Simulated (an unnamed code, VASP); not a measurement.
**Two plane-wave programs on GaN**

```xyz
2
Lattice="3.1478 0.0000 0.0000 -1.5739 2.7261 0.0000 0.0000 0.0000 21.3200" Properties=species:S:1:pos:R:3 pbc="T T T"
Ga    0.0000    1.8174   13.6196
N     0.0000    0.0000   13.6588
```

Alike in both runs: task single point; functional PBEsol; k mesh 12 × 12 × 1; occupations gaussian, width 0.04 eV; non-collinear spin, spin-orbit coupling.

|  | VASP | unnamed code |
| --- | --- | --- |
| version | VASP 6.6.1 | unnamed code |
| potentials or method | VASP PAW PBE potentials, release 64 (Ga_d, N), cutoff 520 eV | plane waves, PAW |
| valence electrons in the cell | 18 | 18 |

The unnamed code gave:

| Quantity | Value |
| --- | --- |
| rms of the force components (eV/Å) | 0.078 |
| net moment per atom (μB) | 0.00 |

Task: What did VASP give for the same quantities?

Result: rms of the force components (eV/Å): 0.081; net moment per atom (μB): 0.00.

VASP's potentials were made for PBE, not for PBEsol. Atom by atom the forces differ by 0.003 eV/Å (rms over components). The unnamed code's warnings: xc potential rough in thin density.

Run times:

- unnamed code: 11 s of wall time on 2 threads of an Intel Xeon Platinum 8488C (Sapphire Rapids), started by `dft run input.yaml --threads 2 --pin off --max-ram 5120MiB --backend cpu --events-out ev --progress --plain --runs-dir out`.

Each time is that of a single run on a host shared with other jobs, which can slow it. A run may also have computed things that aren't shown. The unnamed code was a development build. These times show the scale of the cost.
